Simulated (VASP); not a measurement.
Here is a VASP 6.6.1 calculation.

INCAR

```
PREC = Accurate ; ENCUT = 500
EDIFF = 1E-6 ; ISMEAR = -1
SIGMA = 0.2 ; LREAL = F
LASPH = T ; NELM = 120
ALGO = Normal ; ISIF = 2
LWAVE = F ; LCHARG = F
GGA = PE ; NBANDS = 21
GGA_COMPAT = F
```

KPOINTS

```
regular mesh
0
Gamma
  6 6 6
```

Contents of POSCAR:

```
InBAs2
1.0
    1.9197490163      1.1083676113      6.5148405765
   -1.9197490163      1.1083676113      6.5148405765
    0.0000000000     -2.2167352227      6.5148405765
B In As
1 1 2
Direct
    0.9973607709     -0.0026392291     -0.0026392291
    0.4969941670      0.4969941670      0.4969941670
    0.3630219061      0.3630219061      0.3630219061
    0.8926231560      0.8926231560      0.8926231560
```

Potentials or basis: VASP PAW PBE potentials, release 64 (B, In_d, As).

Command:

```bash
$ cat potpaw_PBE.64/B/POTCAR potpaw_PBE.64/In_d/POTCAR potpaw_PBE.64/As/POTCAR > POTCAR
$ mpirun -np 1 vasp_std > vasp.out
```

Question: Predict the largest force.

Answer: 0.256 eV/Å.

Question: What does it give for the pressure?

Answer: 2.2 GPa.

Stress tensor (GPa, compression positive):
```
1.83 0.00 0.00
0.00 1.83 0.00
0.00 0.00 3.03
```

The PBE single point behind this (4 atoms in its input) took 2.3 min on one MPI rank of Intel Xeon 8481C. The host was shared with other jobs.
